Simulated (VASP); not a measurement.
# TcBi2 (Fm-3m) in VASP: single point with PBEsol

Aim: the single point of TcBi2 with PBEsol.

All numbers are computed with VASP 6.6.1; they aren't measurements. Logs are shortened: lines on timing, memory, paths and dates and some standing lists are left out, and cuts for length are marked.

## 1. The cell of the first run

It takes space group Fm-3m (No. 225, cubic). The conventional cell has a = 6.607 Å, b = 6.607 Å, c = 6.607 Å, α = 90.00°, β = 90.00°, γ = 90.00°. Tc (site symmetry m-3m) has 8 Bi at 2.86 Å within 3.8 Å. Within 3.8 Å of Bi (site symmetry -43m) lie 4 Tc at 2.86 Å and 6 Bi at 3.30 Å.

## 2. Single point, PBEsol

INCAR

```
SYSTEM = TcBi2
PREC = Accurate
ENCUT = 500
EDIFF = 1E-6
ISMEAR = -1
SIGMA = 0.1
LREAL = .False.
LASPH = .True.
NELM = 120
ALGO = Normal
ISIF = 2
LWAVE = .False.
LCHARG = .False.
GGA = PS
NBANDS = 28
GGA_COMPAT = .False.
```

KPOINTS

```
Automatic mesh
0
Gamma
  5 5 5
  0 0 0
```

POSCAR

```
TcBi2
1.0
    0.0000000000      3.3035502626      3.3035502626
    3.3035502626      0.0000000000      3.3035502626
    3.3035502626      3.3035502626      0.0000000000
Tc Bi
1 2
Direct
    0.0000000000      0.0000000000      0.0000000000
    0.2500000000      0.2500000000      0.2500000000
    0.7500000000      0.7500000000      0.7500000000
```

Potentials or basis: VASP PAW PBE potentials, release 64 (Tc_pv, Bi_d).

Command:

```console
> cat potpaw_PBE.64/Tc_pv/POTCAR potpaw_PBE.64/Bi_d/POTCAR > POTCAR
> mpirun -np 1 vasp_std > vasp.out
```

OUTCAR:

```text
SYSTEM = TcBi2
   PREC = Accurate
   ENCUT = 500
   EDIFF = 1E-6
   ISMEAR = -1
   LREAL = .False.
   LASPH = .True.
   NELM = 120
   ISIF = 2
   GGA = PS

 ion  position               nearest neighbor table
   1  0.000  0.000  0.000-   3 2.86   3 2.86   3 2.86   2 2.86   3 2.86   2 2.86   2 2.86   2 2.86

   2  0.250  0.250  0.250-   1 2.86   1 2.86   1 2.86   1 2.86   3 3.30   3 3.30   3 3.30   3 3.30
                             3 3.30   3 3.30
   3  0.750  0.750  0.750-   1 2.86   1 2.86   1 2.86   1 2.86   2 3.30   2 3.30   2 3.30   2 3.30
                             2 3.30   2 3.30

  LATTYP: Found a face centered cubic cell.
 ALAT       =     6.6071005252

  Lattice vectors:

 A1 = (   0.0000000000,   3.3035502626,   3.3035502626)
 A2 = (   3.3035502626,   0.0000000000,   3.3035502626)
 A3 = (   3.3035502626,   3.3035502626,   0.0000000000)

Analysis of symmetry for initial positions (statically):
=====================================================================
 Subroutine PRICEL returns:
 Original cell was already a primitive cell.

 Routine SETGRP: Setting up the symmetry group for a
 face centered cubic supercell.

 Subroutine GETGRP returns: Found 48 space group operations
 (whereof 48 operations were pure point group operations)
 out of a pool of 48 trial point group operations.

The static configuration has the point symmetry O_h .

Analysis of symmetry for dynamics (positions and initial velocities):
=====================================================================
 Subroutine PRICEL returns:
 Original cell was already a primitive cell.

 Routine SETGRP: Setting up the symmetry group for a
 face centered cubic supercell.

 Subroutine GETGRP returns: Found 48 space group operations
 (whereof 48 operations were pure point group operations)
 out of a pool of 48 trial point group operations.

The dynamic configuration has the point symmetry O_h .

 Subroutine INISYM returns: Found 48 space group operations
 (whereof 48 operations are pure point group operations),
 and found     1 'primitive' translations

----------------------------------------------------------------------------------------

                                     Primitive cell

  volume of cell :      72.1062

  direct lattice vectors                    reciprocal lattice vectors
     0.000000000  3.303550263  3.303550263    -0.151352321  0.151352321  0.151352321
     3.303550263  0.000000000  3.303550263     0.151352321 -0.151352321  0.151352321
     3.303550263  3.303550263  0.000000000     0.151352321  0.151352321 -0.151352321

  length of vectors
     4.671925585  4.671925585  4.671925585     0.262149910  0.262149910  0.262149910

  position of ions in fractional coordinates (direct lattice)
     0.000000000  0.000000000  0.000000000
     0.250000000  0.250000000  0.250000000
     0.750000000  0.750000000  0.750000000

  ion indices of the primitive-cell ions
   primitive index   ion index
                 1           1
                 2           2
                 3           3

----------------------------------------------------------------------------------------

 KPOINTS: Automatic mesh

Automatic generation of k-mesh.
 Grid dimensions read from file:
 generate k-points for:    5    5    5

 Generating k-lattice:

  Cartesian coordinates                     Fractional coordinates (reciprocal lattice)
    -0.030270464  0.030270464  0.030270464     0.200000000  0.000000000  0.000000000
     0.030270464 -0.030270464  0.030270464     0.000000000  0.200000000  0.000000000
     0.030270464  0.030270464 -0.030270464     0.000000000  0.000000000  0.200000000

  Length of vectors
     0.052429982  0.052429982  0.052429982

  Shift w.r.t. Gamma in fractional coordinates (k-lattice)
     0.000000000  0.000000000  0.000000000

 Subroutine IBZKPT returns following result:
 ===========================================

 Found     10 irreducible k-points:

 Following reciprocal coordinates:
            Coordinates               Weight
  0.000000  0.000000  0.000000      1.000000
  0.200000  0.000000  0.000000      8.000000
  0.400000  0.000000  0.000000      8.000000
  0.200000  0.200000  0.000000      6.000000
  0.400000  0.200000  0.000000     24.000000
 -0.400000  0.200000  0.000000     24.000000
 -0.200000  0.200000  0.000000     12.000000
  0.400000  0.400000  0.000000      6.000000
 -0.400000  0.400000  0.000000     12.000000
 -0.400000  0.400000  0.200000     24.000000
   k-points           NKPTS =     10   k-points in BZ     NKDIM =     10   number of bands    NBANDS=     28
   number of dos      NEDOS =    301   number of ions     NIONS =      3
   total plane-waves  NPLWV =  46656
   dimension x,y,z NGX =    36 NGY =   36 NGZ =   36
   dimension x,y,z NGXF=    72 NGYF=   72 NGZF=   72
   ions per type =               1   2
   NGX,Y,Z   is equivalent  to a cutoff of  12.81, 12.81, 12.81 a.u.
   NGXF,Y,Z  is equivalent  to a cutoff of  25.62, 25.62, 25.62 a.u.
 SYSTEM =  TcBi2
   PREC   = accura    normal or accurate (medium, high low for compatibility)
   ISTART =      0    job   : 0-new  1-cont  2-samecut
   ICHARG =      2    charge: 1-file 2-atom 10-const
   ISPIN  =      1    spin polarized calculation?
   LNONCOLLINEAR =      F non collinear calculations
   LSORBIT =      F    spin-orbit coupling
   LASPH  =      T    aspherical Exc in radial PAW
   ENCUT  =  500.0 eV  36.75 Ry    6.06 a.u.   8.52  8.52  8.52*2*pi/ulx,y,z
   NELM   =    120;   NELMIN=  2; NELMDL= -5     # of ELM steps
   EDIFF  = 0.1E-05   stopping-criterion for ELM
   LREAL  =      F    real-space projection
   EDIFFG = 0.1E-04   stopping-criterion for IOM
   NSW    =      0    number of steps for IOM
   IBRION =     -1    ionic relax: 0-MD 1-quasi-New 2-CG
   NFREE  =      0    steps in history (QN), initial steepest desc. (CG)
   ISIF   =      2    stress and relaxation
   ISYM   =      2    0-nonsym 1-usesym 2-fastsym
   POTIM  = 0.5000    time-step for ionic-motion
   TEBEG  =    0.0;   TEEND  =   0.0 temperature during run
   PSTRESS=    0.0 pullay stress
   NELECT =      43.0000    total number of electrons
   NUPDOWN=      -1.0000    fix difference up-down
   EMIN   =  10.00;   EMAX   =-10.00  energy-range for DOS
   EFERMI =   0.00;   METHOD = LEGACY
   ISMEAR =    -1;   SIGMA  =   0.10  broadening in eV -4-tet -1-fermi 0-gaus
   EFERMI_NEDOS =   21; number of points for ismear=-14 and -15
   IALGO  =     38    algorithm
   IMIX   =      4    mixing-type and parameters
     AMIX     =   0.40;   BMIX     =  1.00
     AMIX_MAG =   1.60;   BMIX_MAG =  1.00
  volume/ion in A,a.u.               =      24.04       162.20
  Fermi-wavevector in a.u.,A,eV,Ry     =   1.377971  2.603988 25.834796  1.898804
  Thomas-Fermi vector in A             =   2.503075
   LORBIT       =      0    0 simple, 1 ext, 2 COOP (PROOUT), +10 PAW based schemes
   GGA     = PS    functional components
   LHFCALC =     F    Hartree Fock is set to
   AEXX    =    0.0000 exact exchange contribution
   IVDW    =     0    specifies the selected vdW correction
   LEPSILON=     F    determine dielectric tensor
   LRPA    =     F    only Hartree local field effects (RPA)
 non-spin polarized calculation
  energy-cutoff  :      500.00
  volume of cell :       72.11
 maximum number of plane-waves:      1849
 NGX is ok and might be reduce to    36

 number of electron      42.9999996 magnetization

 Free energy of the ion-electron system (eV)
  ---------------------------------------------------
  ext. energy  EPLUGINS =         0.00000000
  ---------------------------------------------------
  free energy    TOTEN  =       -18.45546628 eV

  energy without entropy =      -18.34892198  energy(sigma->0) =      -18.40219413

 E-fermi :   9.0374     XC(G=0): -11.2913

 val. band max:        9.0034380202   @ k =  -0.4000   0.2000   0.0000
 cond. band min:       9.0747613732   @ k =   0.2000   0.0000   0.0000
 fundamental gap:      0.0713233530
 Fermi energy:         9.0374337237

 k-point     1 :       0.0000    0.0000    0.0000
  band No.  band energies     occupation
      1     -28.9633      2.00000
      2     -28.9633      2.00000
      3     -28.9633      2.00000
      4     -13.6500      2.00000
      5     -13.6500      2.00000
      6     -13.5195      2.00000
[... 20 lines left out ...]
     27      13.4679      0.00000
     28      13.4679      0.00000

 k-point     2 :       0.2000    0.0000    0.0000
  band No.  band energies     occupation
      1     -28.9642      2.00000
      2     -28.9633      2.00000
      3     -28.9633      2.00000
      4     -13.6118      2.00000
      5     -13.6118      2.00000
      6     -13.5142      2.00000
[... 20 lines left out ...]
     27      14.4832      0.00000
     28      14.7387      0.00000

 k-point     3 :       0.4000    0.0000    0.0000
  band No.  band energies     occupation
      1     -28.9657      2.00000
      2     -28.9634      2.00000
      3     -28.9634      2.00000
      4     -13.5114      2.00000
      5     -13.5114      2.00000
      6     -13.4825      2.00000
[... 20 lines left out ...]
     27      15.7229      0.00000
     28      16.6867      0.00000

 k-point     4 :       0.2000    0.2000    0.0000
  band No.  band energies     occupation
      1     -28.9645      2.00000
      2     -28.9634      2.00000
      3     -28.9634      2.00000
      4     -13.6443      2.00000
      5     -13.5637      2.00000
      6     -13.5307      2.00000
[... 20 lines left out ...]
     27      12.8163      0.00000
     28      16.1090      0.00000

 k-point     5 :       0.4000    0.2000    0.0000
  band No.  band energies     occupation
      1     -28.9655      2.00000
      2     -28.9637      2.00000
      3     -28.9634      2.00000
      4     -13.6035      2.00000
      5     -13.5238      2.00000
      6     -13.4710      2.00000
[... 20 lines left out ...]
     27      13.7580      0.00000
     28      17.4484      0.00000

 k-point     6 :      -0.4000    0.2000    0.0000
  band No.  band energies     occupation
      1     -28.9655      2.00000
      2     -28.9641      2.00000
      3     -28.9634      2.00000
      4     -13.5344      2.00000
      5     -13.5054      2.00000
      6     -13.4820      2.00000
[... 20 lines left out ...]
     27      15.5991      0.00000
     28      15.9597      0.00000

 k-point     7 :      -0.2000    0.2000    0.0000
  band No.  band energies     occupation
      1     -28.9649      2.00000
      2     -28.9638      2.00000
      3     -28.9634      2.00000
      4     -13.6003      2.00000
      5     -13.5154      2.00000
      6     -13.5105      2.00000
[... 20 lines left out ...]
     27      14.4944      0.00000
     28      15.2163      0.00000

 k-point     8 :       0.4000    0.4000    0.0000
  band No.  band energies     occupation
      1     -28.9663      2.00000
      2     -28.9634      2.00000
      3     -28.9634      2.00000
      4     -13.6350      2.00000
      5     -13.5495      2.00000
      6     -13.4918      2.00000
[... 20 lines left out ...]
     27      14.6725      0.00000
     28      17.2992      0.00000

 k-point     9 :      -0.4000    0.4000    0.0000
  band No.  band energies     occupation
      1     -28.9660      2.00000
      2     -28.9641      2.00000
      3     -28.9634      2.00000
      4     -13.5984      2.00000
      5     -13.5323      2.00000
      6     -13.5289      2.00000
[... 20 lines left out ...]
     27      15.1435      0.00000
     28      17.0167      0.00000

 k-point    10 :      -0.4000    0.4000    0.2000
  band No.  band energies     occupation
      1     -28.9654      2.00000
      2     -28.9644      2.00000
      3     -28.9634      2.00000
      4     -13.5802      2.00000
      5     -13.5185      2.00000
      6     -13.5135      2.00000
[... 20 lines left out ...]
     27      15.2943      0.00000
     28      15.9886      0.00000

------------------------ aborting loop because EDIFF is reached ----------------------------------------

  FORCE on cell =-STRESS in cart. coord.  units (eV):
  Direction    XX          YY          ZZ          XY          YZ          ZX
  --------------------------------------------------------------------------------------
  -------------------------------------------------------------------------------------
  Total        0.9123882      0.9123882      0.9123882      0.0000000      0.0000000      0.0000000
  in kB       20.2729751     20.2729751     20.2729751      0.0000000      0.0000000      0.0000000
  external PRESSURE =      20.2729751 kB  Pullay stress =       0.0000000 kB

 VOLUME and BASIS-vectors are now :
 -----------------------------------------------------------------------------
  energy-cutoff  :      500.00
  volume of cell :       72.11
      direct lattice vectors                 reciprocal lattice vectors
     0.000000000  3.303550263  3.303550263    -0.151352321  0.151352321  0.151352321
     3.303550263  0.000000000  3.303550263     0.151352321 -0.151352321  0.151352321
     3.303550263  3.303550263  0.000000000     0.151352321  0.151352321 -0.151352321

 POSITION                                       TOTAL-FORCE (eV/Angst)
 -----------------------------------------------------------------------------------
      0.00000      0.00000      0.00000        -0.000000      0.000000     -0.000000
      1.65178      1.65178      1.65178         0.000000      0.000000     -0.000000
      4.95533      4.95533      4.95533        -0.000000     -0.000000      0.000000
 -----------------------------------------------------------------------------------
    total drift:                                0.000000      0.000000      0.000000

  FREE ENERGIE OF THE ION-ELECTRON SYSTEM (eV)
  ---------------------------------------------------
  free  energy   TOTEN  =       -18.4554662793 eV

  energy  without entropy=      -18.3489219833  energy(sigma->0) =      -18.40219413
```

It took 24 s on 1 thread of Intel Xeon 8481C, shared host; peak memory 0.21 GiB.

Results:

```yaml
Free_energy: -18.4555 eV
Pressure: 2.0 GPa
Band_gap_on_the_k_mesh: zero (an odd number of electrons rules out a gap without spin polarisation)
```

Caveat: the PAW data sets were made with another functional, which shifts forces and pressure a little; spin-orbit coupling is left out, which moves the levels of the heavy elements.

The gap in the log of VASP goes by the Fermi energy; the results here count the filled bands.